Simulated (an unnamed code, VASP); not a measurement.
**PbF2 in VASP and in the unnamed code**

Contents of POSCAR:

```
PbF2
1.0
    0.0000000000      3.0003644987      3.0003644987
    3.0003644987      0.0000000000      3.0003644987
    3.0003644987      3.0003644987      0.0000000000
Pb F
1 2
Direct
    0.0000000000      0.0000000000      0.0000000000
    0.2500000000      0.2500000000      0.2500000000
    0.7500000000      0.7500000000      0.7500000000
```

The input INCAR.step1:

```
SYSTEM = PbF2
PREC = Accurate
ENCUT = 520
EDIFF = 1E-5
ISMEAR = 0
SIGMA = 0.05
LREAL = .False.
LASPH = .True.
NELM = 100
ALGO = Normal
ISIF = 2
LWAVE = .True.
LCHARG = .False.
GGA = PE
NBANDS = 21
KPAR = 2
```

File INCAR.step2:

```
SYSTEM = PbF2
PREC = Accurate
ENCUT = 520
EDIFF = 1E-7
ISMEAR = 0
SIGMA = 0.05
LREAL = .False.
LASPH = .True.
NELM = 100
ALGO = Normal
ISIF = 2
LWAVE = .False.
LCHARG = .False.
GGA = PE
LHFCALC = .True.
HFSCREEN = 0.2079
PRECFOCK = Normal
ISTART = 1
NBANDS = 21
KPAR = 2
```

File KPOINTS:

```
Automatic mesh
0
Gamma
  6 6 6
  0 0 0
```

Input for the unnamed code:

```yaml
crystal:
  lattice:
    - [0.0, 3.0003645022, 3.0003645022]
    - [3.0003645022, 0.0, 3.0003645022]
    - [3.0003645022, 3.0003645022, 0.0]
  atoms:
    - { symbol: Pb, position: [0.0, 0.0, 0.0] }
    - { symbol: F, position: [0.25, 0.25, 0.25] }
    - { symbol: F, position: [0.75, 0.75, 0.75] }
basis:
  ecutwfc: 420
  ecutrho_ratio: 4
kpoints:
  mp_grid: { grid: [6, 6, 6] }
hamiltonian:
  xc: hse06
scf:
  occupations: { method: gaussian, width: 0.05 }
output:
  forces: true
  stress: true
  eigenvalues: true
  populations: true
  write_density: true
  write_potential: true
  elf: true
  volumetric_format: npy
```

Alike in both runs: task single point; functional HSE06; k mesh 6 × 6 × 6; occupations gaussian, width 0.05 eV; no spin polarisation.

|  | VASP | unnamed code |
| --- | --- | --- |
| version | VASP 6.6.1 | unnamed code |
| potentials or method | VASP PAW PBE potentials, release 64 (Pb_d, F) | scalar-relativistic, plane waves, PAW |
| plane-wave cutoff (eV) | 520 | 420 |
| valence electrons in the cell | 28 | 28 |

```tsv
	VASP	unnamed code	unnamed code less VASP
gap on the k mesh at the Fermi level (eV)	5.78	5.79	+0.007
least direct gap on the mesh (eV)	5.88	5.89	+0.006
pressure (GPa)	-1.7	-1.6	+0.10
```

The unnamed code's warnings: stress exchange threshold loose, stress scf threshold loose.

Spin-orbit coupling is off throughout.

Run times:

- unnamed code: 35 s of wall time on 2 threads of an Arm Neoverse V1, started by `dft run input.yaml --threads 2 --pin off --max-ram 2662MiB --backend cpu --events-out ev --progress --plain --runs-dir out`.

Each run was timed once on a host shared with other jobs, which can slow it. A time includes anything else that the run computed. The unnamed code was a development build.
